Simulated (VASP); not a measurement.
Input of a VASP 6.6.1 run:

INCAR

```
ALGO = Normal
EDIFF = 1E-7
EDIFFG = -0.005
ENCUT = 500
GGA = PS
GGA_COMPAT = F
IBRION = 2
ISIF = 3
ISMEAR = -1
LASPH = T
LCHARG = F
LREAL = F
LWAVE = F
NELM = 120
NELMIN = 4
NSW = 60
PREC = Accurate
SIGMA = 0.08
```

The input KPOINTS:

```
k-points
0
Gamma
  17 17 17
```

POSCAR

```
Mo
1.0
   -1.5733879534      1.5733879534      1.5733879534
    1.5733879534     -1.5733879534      1.5733879534
    1.5733879534      1.5733879534     -1.5733879534
Mo
1
Direct
    0.0000000000      0.0000000000      0.0000000000
```

Potentials or basis: VASP PAW PBE potentials, release 64 (Mo_sv).

Launch:

```sh
$ cat potpaw_PBE.64/Mo_sv/POTCAR > POTCAR
$ mpirun -np 1 vasp_std > vasp.out
```

Q: Estimate the relaxed cell.

A: a = 2.713 Å, b = 2.713 Å, c = 2.713 Å, α = 109.47°, β = 109.47°, γ = 109.47°.

Q: Estimate the band gap on the k mesh.

A: Zero (bands 7 and 8 overlap by 5.27 eV).

Q: Estimate the space group after relaxing (to 0.1 Å).

A: Im-3m (No. 229).

Q: Predict the relaxed volume.

A: 15.36 Å³/atom.

Final structure:
```xyz
1
Lattice="-1.5661 1.5661 1.5661 1.5661 -1.5661 1.5661 1.5661 1.5661 -1.5661" Properties=species:S:1:pos:R:3 pbc="T T T"
Mo    0.0000    0.0000    3.1322
```

Caveat: the PAW data sets were made with another functional, which shifts forces and pressure a little.

The PBEsol cell relaxation behind this took 37 s (wall time) on one MPI rank of Intel Xeon 8481C. The host was shared with other jobs.
